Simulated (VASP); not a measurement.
# WS3 (Pmmn) in VASP: single point with PBE

Aim: the single point of WS3 with PBE.

All numbers are computed with VASP 6.6.1; they aren't measurements. Logs are shortened: lines on timing, memory, paths and dates and some standing lists are left out, and cuts for length are marked.

## (1) The cell of the first run

It takes space group Pmmn (No. 59, orthorhombic). Conventional cell: a = 4.307 Å, b = 6.064 Å, c = 4.475 Å, α = 90.00°, β = 90.00°, γ = 90.00°. W (site symmetry mm2) has 14 S at 2.62 to 3.62 Å within 3.7 Å. S (site symmetry mm2) has 8 S at 2.49 to 2.93 Å and 4 W at 2.66 to 3.04 Å within 3.3 Å. Within 3.4 Å of S (site symmetry m) lie 10 S at 2.49 to 3.34 Å and 4 W at 2.62 to 2.78 Å.

The cell was generated, and may not be a known phase.

## (2) Single point, PBE

Input file INCAR:

```
SYSTEM = WS3
PREC = Accurate
ENCUT = 500
EDIFF = 1E-6
ISMEAR = 0
SIGMA = 0.15
LREAL = .False.
LASPH = .True.
NELM = 120
ALGO = Normal
ISIF = 2
LWAVE = .False.
LCHARG = .True.
GGA = PE
LELF = .True.
LVHAR = .True.
NBANDS = 42
GGA_COMPAT = .False.
```

Input file KPOINTS:

```
regular mesh
0
Gamma
  3 2 3
  0 0 0
```

Input file POSCAR:

```
WS3
1.0
    4.3071615399      0.0000000000      0.0000000000
    0.0000000000      6.0635037628      0.0000000000
    0.0000000000      0.0000000000      4.4747195328
W S
2 6
Direct
    0.0000000000      0.0000000000      0.6933481229
    0.5000000000      0.5000000000      0.3066518771
    0.5000000000      0.0000000000      0.3446194664
    0.0000000000      0.5000000000      0.6553805336
    0.0000000000      0.2500307476      0.2152413328
    0.0000000000      0.7499692524      0.2152413328
    0.5000000000      0.7500307476      0.7847586672
    0.5000000000      0.2499692524      0.7847586672
```

Potentials or basis: VASP PAW PBE potentials, release 64 (W_sv, S).

On the command line:

```console
> cat potpaw_PBE.64/W_sv/POTCAR potpaw_PBE.64/S/POTCAR > POTCAR
> mpirun -np 1 vasp_std > vasp.out
```

OUTCAR:

```text
SYSTEM = WS3
   PREC = Accurate
   ENCUT = 500
   EDIFF = 1E-6
   ISMEAR = 0
   LREAL = .False.
   LASPH = .True.
   NELM = 120
   ISIF = 2
   GGA = PE

 ion  position               nearest neighbor table
   1  0.000  0.000  0.693-   5 2.62   6 2.62   3 2.66   3 2.66   8 2.67   7 2.67   7 2.67   8 2.67
                             5 2.78   6 2.78   4 3.04   4 3.04
   2  0.500  0.500  0.307-   7 2.62   8 2.62   4 2.66   4 2.66   6 2.67   5 2.67   5 2.67   6 2.67
                             8 2.78   7 2.78   3 3.04   3 3.04
   3  0.500  0.000  0.345-   7 2.49   8 2.49   1 2.66   1 2.66   6 2.70   5 2.70   5 2.70   6 2.70
                             2 3.04   2 3.04
   4  0.000  0.500  0.655-   5 2.49   6 2.49   2 2.66   2 2.66   8 2.70   7 2.70   7 2.70   8 2.70
                             1 3.04   1 3.04
   5  0.000  0.250  0.215-   4 2.49   1 2.62   2 2.67   2 2.67   3 2.70   3 2.70   1 2.78
   6  0.000  0.750  0.215-   4 2.49   1 2.62   2 2.67   2 2.67   3 2.70   3 2.70   1 2.78
   7  0.500  0.750  0.785-   3 2.49   2 2.62   1 2.67   1 2.67   4 2.70   4 2.70   2 2.78
   8  0.500  0.250  0.785-   3 2.49   2 2.62   1 2.67   1 2.67   4 2.70   4 2.70   2 2.78

  LATTYP: Found a simple orthorhombic cell.
 ALAT       =     4.3071615399
 B/A-ratio  =     1.0389021845
 C/A-ratio  =     1.4077725450

  Lattice vectors:

 A1 = (  -4.3071615399,   0.0000000000,   0.0000000000)
 A2 = (   0.0000000000,   0.0000000000,   4.4747195328)
 A3 = (   0.0000000000,   6.0635037628,   0.0000000000)

Analysis of symmetry for initial positions (statically):
=====================================================================
 Subroutine PRICEL returns:
 Original cell was already a primitive cell.

 Routine SETGRP: Setting up the symmetry group for a
 simple orthorhombic supercell.

 Subroutine GETGRP returns: Found  8 space group operations
 (whereof  4 operations were pure point group operations)
 out of a pool of  8 trial point group operations.

The static configuration has the point symmetry C_2v.
 The point group associated with its full space group is D_2h.

Analysis of symmetry for dynamics (positions and initial velocities):
=====================================================================
 Subroutine PRICEL returns:
 Original cell was already a primitive cell.

 Routine SETGRP: Setting up the symmetry group for a
 simple orthorhombic supercell.

 Subroutine GETGRP returns: Found  8 space group operations
 (whereof  4 operations were pure point group operations)
 out of a pool of  8 trial point group operations.

The dynamic configuration has the point symmetry C_2v.
 The point group associated with its full space group is D_2h.

 Subroutine INISYM returns: Found  8 space group operations
 (whereof  4 operations are pure point group operations),
 and found     1 'primitive' translations

----------------------------------------------------------------------------------------

                                     Primitive cell

  volume of cell :     116.8640

  direct lattice vectors                    reciprocal lattice vectors
     4.307161540  0.000000000  0.000000000     0.232171464  0.000000000  0.000000000
     0.000000000  6.063503763  0.000000000     0.000000000  0.164921148  0.000000000
     0.000000000  0.000000000  4.474719533     0.000000000  0.000000000  0.223477693

  length of vectors
     4.307161540  6.063503763  4.474719533     0.232171464  0.164921148  0.223477693

  position of ions in fractional coordinates (direct lattice)
     0.000000000  0.000000000  0.693348123
     0.500000000  0.500000000  0.306651877
     0.500000000  0.000000000  0.344619466
     0.000000000  0.500000000  0.655380534
     0.000000000  0.250030748  0.215241333
     0.000000000  0.749969252  0.215241333
     0.500000000  0.750030748  0.784758667
     0.500000000  0.249969252  0.784758667

  ion indices of the primitive-cell ions
   primitive index   ion index
                 1           1
                 2           2
                 3           3
                 4           4
                 5           5
                 6           6
                 7           7
                 8           8

----------------------------------------------------------------------------------------

 KPOINTS: regular mesh

Automatic generation of k-mesh.
 Grid dimensions read from file:
 generate k-points for:    3    2    3

 Generating k-lattice:

  Cartesian coordinates                     Fractional coordinates (reciprocal lattice)
     0.077390488  0.000000000  0.000000000     0.333333333  0.000000000  0.000000000
     0.000000000  0.082460574  0.000000000     0.000000000  0.500000000  0.000000000
     0.000000000  0.000000000  0.074492564     0.000000000  0.000000000  0.333333333

  Length of vectors
     0.077390488  0.082460574  0.074492564

  Shift w.r.t. Gamma in fractional coordinates (k-lattice)
     0.000000000  0.000000000  0.000000000

 Subroutine IBZKPT returns following result:
 ===========================================

 Found      8 irreducible k-points:

 Following reciprocal coordinates:
            Coordinates               Weight
  0.000000  0.000000  0.000000      1.000000
  0.333333  0.000000  0.000000      2.000000
  0.000000  0.500000  0.000000      1.000000
  0.333333  0.500000  0.000000      2.000000
  0.000000  0.000000  0.333333      2.000000
  0.333333  0.000000  0.333333      4.000000
  0.000000  0.500000  0.333333      2.000000
  0.333333  0.500000  0.333333      4.000000
   k-points           NKPTS =      8   k-points in BZ     NKDIM =      8   number of bands    NBANDS=     42
   number of dos      NEDOS =    301   number of ions     NIONS =      8
   total plane-waves  NPLWV =  55296
   dimension x,y,z NGX =    32 NGY =   48 NGZ =   36
   dimension x,y,z NGXF=    64 NGYF=   96 NGZF=   72
   ions per type =               2   6
   NGX,Y,Z   is equivalent  to a cutoff of  12.35, 13.16, 13.37 a.u.
   NGXF,Y,Z  is equivalent  to a cutoff of  24.70, 26.32, 26.75 a.u.
 SYSTEM =  WS3
   PREC   = accura    normal or accurate (medium, high low for compatibility)
   ISTART =      0    job   : 0-new  1-cont  2-samecut
   ICHARG =      2    charge: 1-file 2-atom 10-const
   ISPIN  =      1    spin polarized calculation?
   LNONCOLLINEAR =      F non collinear calculations
   LSORBIT =      F    spin-orbit coupling
   LASPH  =      T    aspherical Exc in radial PAW
   ENCUT  =  500.0 eV  36.75 Ry    6.06 a.u.   7.85 11.06  8.16*2*pi/ulx,y,z
   NELM   =    120;   NELMIN=  2; NELMDL= -5     # of ELM steps
   EDIFF  = 0.1E-05   stopping-criterion for ELM
   LREAL  =      F    real-space projection
   EDIFFG = 0.1E-04   stopping-criterion for IOM
   NSW    =      0    number of steps for IOM
   IBRION =     -1    ionic relax: 0-MD 1-quasi-New 2-CG
   NFREE  =      0    steps in history (QN), initial steepest desc. (CG)
   ISIF   =      2    stress and relaxation
   ISYM   =      2    0-nonsym 1-usesym 2-fastsym
   POTIM  = 0.5000    time-step for ionic-motion
   TEBEG  =    0.0;   TEEND  =   0.0 temperature during run
   PSTRESS=    0.0 pullay stress
   NELECT =      64.0000    total number of electrons
   NUPDOWN=      -1.0000    fix difference up-down
   EMIN   =  10.00;   EMAX   =-10.00  energy-range for DOS
   EFERMI =   0.00;   METHOD = LEGACY
   ISMEAR =     0;   SIGMA  =   0.15  broadening in eV -4-tet -1-fermi 0-gaus
   EFERMI_NEDOS =   21; number of points for ismear=-14 and -15
   IALGO  =     38    algorithm
   IMIX   =      4    mixing-type and parameters
     AMIX     =   0.40;   BMIX     =  1.00
     AMIX_MAG =   1.60;   BMIX_MAG =  1.00
  volume/ion in A,a.u.               =      14.61        98.58
  Fermi-wavevector in a.u.,A,eV,Ry     =   1.339393  2.531085 24.408484  1.793973
  Thomas-Fermi vector in A             =   2.467788
   LORBIT       =      0    0 simple, 1 ext, 2 COOP (PROOUT), +10 PAW based schemes
   GGA     = PE    functional components
   LHFCALC =     F    Hartree Fock is set to
   AEXX    =    0.0000 exact exchange contribution
   IVDW    =     0    specifies the selected vdW correction
   LEPSILON=     F    determine dielectric tensor
   LRPA    =     F    only Hartree local field effects (RPA)
 non-spin polarized calculation
 Gauss-broadening in eV      SIGMA  =   0.15
  energy-cutoff  :      500.00
  volume of cell :      116.86
 maximum number of plane-waves:      2994
 NGX is ok and might be reduce to    32

 number of electron      63.9999986 magnetization

 Free energy of the ion-electron system (eV)
  ---------------------------------------------------
  ext. energy  EPLUGINS =         0.00000000
  ---------------------------------------------------
  free energy    TOTEN  =       -46.91373617 eV

  energy without entropy =      -46.86328161  energy(sigma->0) =      -46.88850889

 E-fermi :  10.4400     XC(G=0): -12.1822

 val. band max:       10.4179654218   @ k =   0.0000   0.5000   0.3333
 cond. band min:      10.4423942411   @ k =   0.3333   0.0000   0.0000
 fundamental gap:      0.0244288193
 Fermi energy:        10.4400052650

 k-point     1 :       0.0000    0.0000    0.0000
  band No.  band energies     occupation
      1     -64.7848      2.00000
      2     -64.7844      2.00000
      3     -29.0048      2.00000
      4     -28.9978      2.00000
      5     -28.9041      2.00000
      6     -28.8854      2.00000
[... 34 lines left out ...]
     41      13.1092      0.00000
     42      13.4531      0.00000

 k-point     2 :       0.3333    0.0000    0.0000
  band No.  band energies     occupation
      1     -64.7847      2.00000
      2     -64.7845      2.00000
      3     -29.0110      2.00000
      4     -29.0076      2.00000
      5     -28.8985      2.00000
      6     -28.8892      2.00000
[... 259 lines left out ...]
     41      13.8308      0.00000
     42      13.8308      0.00000

 k-point     8 :       0.3333    0.5000    0.3333
  band No.  band energies     occupation
      1     -64.7846      2.00000
      2     -64.7846      2.00000
      3     -29.0092      2.00000
      4     -29.0092      2.00000
      5     -28.8940      2.00000
      6     -28.8940      2.00000
[... 34 lines left out ...]
     41      12.9927      0.00000
     42      12.9927      0.00000

------------------------ aborting loop because EDIFF is reached ----------------------------------------

  FORCE on cell =-STRESS in cart. coord.  units (eV):
  Direction    XX          YY          ZZ          XY          YZ          ZX
  --------------------------------------------------------------------------------------
  -------------------------------------------------------------------------------------
  Total       -0.0674336     -0.1824554     -0.1540960      0.0000000      0.0000000      0.0000000
  in kB       -0.9244990     -2.5014199     -2.1126201      0.0000000      0.0000000      0.0000000
  external PRESSURE =      -1.8461796 kB  Pullay stress =       0.0000000 kB

 VOLUME and BASIS-vectors are now :
 -----------------------------------------------------------------------------
  energy-cutoff  :      500.00
  volume of cell :      116.86
      direct lattice vectors                 reciprocal lattice vectors
     4.307161540  0.000000000  0.000000000     0.232171464  0.000000000  0.000000000
     0.000000000  6.063503763  0.000000000     0.000000000  0.164921148  0.000000000
     0.000000000  0.000000000  4.474719533     0.000000000  0.000000000  0.223477693

 POSITION                                       TOTAL-FORCE (eV/Angst)
 -----------------------------------------------------------------------------------
      0.00000      0.00000      3.10254         0.000000      0.000000      0.042597
      2.15358      3.03175      1.37218         0.000000      0.000000     -0.042597
      2.15358      0.00000      1.54208         0.000000      0.000000      0.086302
      0.00000      3.03175      2.93264         0.000000      0.000000     -0.086302
      0.00000      1.51606      0.96314        -0.000000      0.044893      0.014450
      0.00000      4.54744      0.96314         0.000000     -0.044893      0.014450
      2.15358      4.54781      3.51157         0.000000      0.044893     -0.014450
      2.15358      1.51569      3.51157         0.000000     -0.044893     -0.014450
 -----------------------------------------------------------------------------------
    total drift:                                0.000000     -0.000000      0.000000

  FREE ENERGIE OF THE ION-ELECTRON SYSTEM (eV)
  ---------------------------------------------------
  free  energy   TOTEN  =       -46.9137361703 eV

  energy  without entropy=      -46.8632816139  energy(sigma->0) =      -46.88850889
```

Run time: 34 s. Hardware: 1 thread of Intel Xeon 8481C, shared host; peak memory 0.23 GiB.

What came out:

* Free energy: -46.9137 eV
* Pressure: -0.2 GPa
* Largest force: 0.086 eV/Å
* Band gap on the k mesh: zero (bands 32 and 33 overlap by 0.97 eV)

Forces on the atoms (eV/Å):
```
W    0.000  0.000  0.043
W    0.000  0.000 -0.043
S    0.000  0.000  0.086
S    0.000  0.000 -0.086
S    0.000  0.045  0.014
S    0.000 -0.045  0.014
S    0.000  0.045 -0.014
S    0.000 -0.045 -0.014
```

Stress tensor (GPa, compression positive):
```
-0.09  0.00  0.00
 0.00 -0.25  0.00
 0.00  0.00 -0.21
```

Levels at points of the mesh, in eV from the Fermi level:
| k point | band 30 | band 31 | band 32 | band 33 | band 34 | band 35 |
| --- | --- | --- | --- | --- | --- | --- |
| (0.00, 0.00, 0.00) | -1.02 | -0.82 | -0.73 | -0.60 | -0.32 | 0.71 |
| (0.00, 0.50, 0.00) | -2.46 | -1.63 | -1.63 | -0.47 | -0.47 | 0.88 |

Caveat: the k points lie up to 0.52 Å⁻¹ apart, too coarse for converged energies and pressures of a metal; spin-orbit coupling is left out, which moves the levels of the heavy elements.

The gap in the log of VASP goes by the Fermi energy; the results here count the filled bands.